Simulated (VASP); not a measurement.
Set up this calculation in VASP 6.6.1, as the native input.

```
Task                   : single point
Functional             : PBE
Dispersion             : D3(BJ)
Potentials or basis    : VASP PAW PBE potentials, release 64 (In_d, Sb)
Cutoff                 : 400 eV
k mesh                 : 6 × 6 × 1
Occupations            : gaussian, width 0.05 eV
Spin                   : no spin polarisation
Dipole correction      : yes
Further INCAR settings : ALGO = Normal; EDIFF = 1e-06; NBANDS = 26; NELMDL = -8
```

The structure of InSb lies in POSCAR:

```
InSb
1.0
    4.6453223757      0.0000000000      0.0000000000
   -2.3226611879      4.0229671861      0.0000000000
    0.0000000000      0.0000000000     19.0491149520
In Sb
2 2
Direct
    0.3333333333      0.6666666667      0.2768925217
    0.1111111111      1.2222222222      0.5485354558
    0.6666666667      0.3333333333      0.2362314476
    0.4444444444      0.8888888889      0.5078743816
```

This cell differs from its parent crystal: layers slid over each other.

These files were run (other wordings do the same):

INCAR

```
SYSTEM = InSb
  PREC = Accurate
  ENCUT = 400
  EDIFF = 1E-6
  ISMEAR = 0
  SIGMA = 0.05
  LREAL = .False.
  LASPH = .True.
  NELM = 120
  ALGO = Normal
  ISIF = 2
  LWAVE = .False.
  LCHARG = .False.
  LDIPOL = .True.
  IDIPOL = 3
  DIPOL = 0.5 0.5 0.392
  GGA = PE
  IVDW = 12
  NBANDS = 26
  GGA_COMPAT = .False.
  NELMDL = -8
```

KPOINTS

```
regular mesh
0
Gamma
  6 6 1
  0 0 0
```

Potentials or basis: VASP PAW PBE potentials, release 64 (In_d, Sb).

Run with:

```bash
$ cat potpaw_PBE.64/In_d/POTCAR potpaw_PBE.64/Sb/POTCAR > POTCAR
$ mpirun -np 1 vasp_std > vasp.out
```

It gave:

- Largest force: 0.172 eV/Å
- Band gap on the k mesh: 0.09 eV
- Dispersion energy per atom: -0.178 eV

Caveat: the cell differs from its parent crystal (layers slid over each other); semilocal functionals underestimate gaps, and a narrow one can read as zero; spin-orbit coupling is left out, which moves the levels of the heavy elements.

It took 2.1 min on 1 thread of Intel Xeon 8481C, on a shared host, peak memory 0.37 GiB.
